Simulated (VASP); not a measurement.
A run of VASP 6.6.1 is set up as follows.

INCAR

```
SYSTEM = LiNbO3
  ALGO = Normal
  EDIFF = 1E-7
  ENCUT = 520
  GGA = PE
  ISIF = 2
  ISMEAR = 0
  LASPH = .TRUE.
  LCHARG = .TRUE.
  LELF = .TRUE.
  LREAL = .FALSE.
  LVHAR = .TRUE.
  LWAVE = .FALSE.
  NBANDS = 45
  NELM = 100
  PREC = Accurate
  SIGMA = 0.05
```

File KPOINTS:

```
k-points
0
G
  6 6 6
  0 0 0
```

POSCAR

```
LiNbO3
1.0
    2.4287000000      1.4022105989      4.7517666666
   -2.4287000000      1.4022105989      4.7517666666
    0.0000000000     -2.8044211975      4.7517666667
Li Nb O
2 2 6
Direct
    0.2500000000      0.2500000000      0.2500000000
    0.7500000000      0.7500000000      0.7500000000
    0.0000000000      0.0000000000      0.0000000000
    0.5000000000      0.5000000000      0.5000000000
    0.1303353734      0.3696646266      0.7500000000
    0.7500000000      0.1303353734      0.3696646266
    0.3696646266      0.7500000000      0.1303353734
    0.8696646266      0.6303353734      0.2500000000
    0.2500000000      0.8696646266      0.6303353734
    0.6303353734      0.2500000000      0.8696646266
```

Potentials or basis: VASP PAW PBE potentials, release 64 (Li_sv, Nb_sv, O).

Launch:

```bash
$ cat potpaw_PBE.64/Li_sv/POTCAR potpaw_PBE.64/Nb_sv/POTCAR potpaw_PBE.64/O/POTCAR > POTCAR
$ mpirun -np 1 vasp_std > vasp.out
```

What does it give for the band gap on the k mesh?

2.60 eV (least direct gap 2.73 eV).

Predict the largest force.

0.986 eV/Å.

Forces in eV/Å, atoms in the order of the input:
```
Li   0.000  0.000  0.000
Li   0.000  0.000  0.000
Nb   0.000  0.000  0.000
Nb   0.000  0.000  0.000
O   -0.986  0.000  0.000
O    0.493 -0.854  0.000
O    0.493  0.854  0.000
O    0.986  0.000  0.000
O   -0.493  0.854  0.000
O   -0.493 -0.854  0.000
```

 A k mesh can miss the band edges.

The PBE single point behind this (10 atoms in its input) took 2.2 min of wall time on one MPI rank of Intel Xeon 6975P-C (Granite Rapids). The host was shared with other jobs.
